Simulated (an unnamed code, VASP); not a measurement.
Two plane-wave programs on SnO2

```
CELL_PARAMETERS angstrom
4.71750 0.00000 0.00000
0.00000 4.72738 0.00000
0.00000 0.00000 3.18564
ATOMIC_POSITIONS crystal
Sn 0.50000 0.50000 0.50000
Sn 0.00000 0.00000 0.00000
O 0.30427 0.30786 0.00000
O 0.80427 0.19214 0.50000
O 0.19573 0.80786 0.50000
O 0.69573 0.69214 0.00000
```

Alike in both runs: task relaxation of cell and atoms; functional LDA; k mesh 6 × 6 × 8; occupations gaussian, width 0.02 eV; no spin polarisation.

|  | VASP | unnamed code |
| --- | --- | --- |
| version | VASP 6.6.1 | unnamed code |
| potentials or method | VASP PAW LDA potentials, release 64 (Sn_d, O), cutoff 600 eV | scalar-relativistic, plane waves, PAW |
| valence electrons in the cell | 52 | 52 |

VASP gave:

```
gap on the k mesh at the Fermi level, each at its own relaxed structure (eV) : 1.15
relaxed volume (Å³/atom)                                                     : 11.90
relaxed cell length with the largest relative difference (Å)                 : 3.196
```

What did the unnamed code give for the same quantities?

gap on the k mesh at the Fermi level, each at its own relaxed structure (eV): 1.18; relaxed volume (Å³/atom): 11.84; relaxed cell length with the largest relative difference (Å): 3.189.

LDA's correlation is that of Perdew and Zunger in VASP and of Perdew and Wang (1992) in the unnamed code.

Run times:

|  | VASP | unnamed code |
| --- | --- | --- |
| wall time | not given | 40 s |
| run on | 1 core | 2 threads |
| processor | Intel Xeon 6975P-C (Granite Rapids) | Intel Xeon Platinum 8375C (Ice Lake) |
| launch command | `mpirun -np 1 vasp_std > vasp.out` | `dft run input.yaml --threads 2 --pin off --max-ram 4096MiB --backend cpu --events-out ev --progress --plain --runs-dir out` |

Each time is that of a single run on a shared host, so it is rough. The unnamed code's time covers its whole relaxation, of 6 steps. The unnamed code was a development build. These times show the scale of the cost.
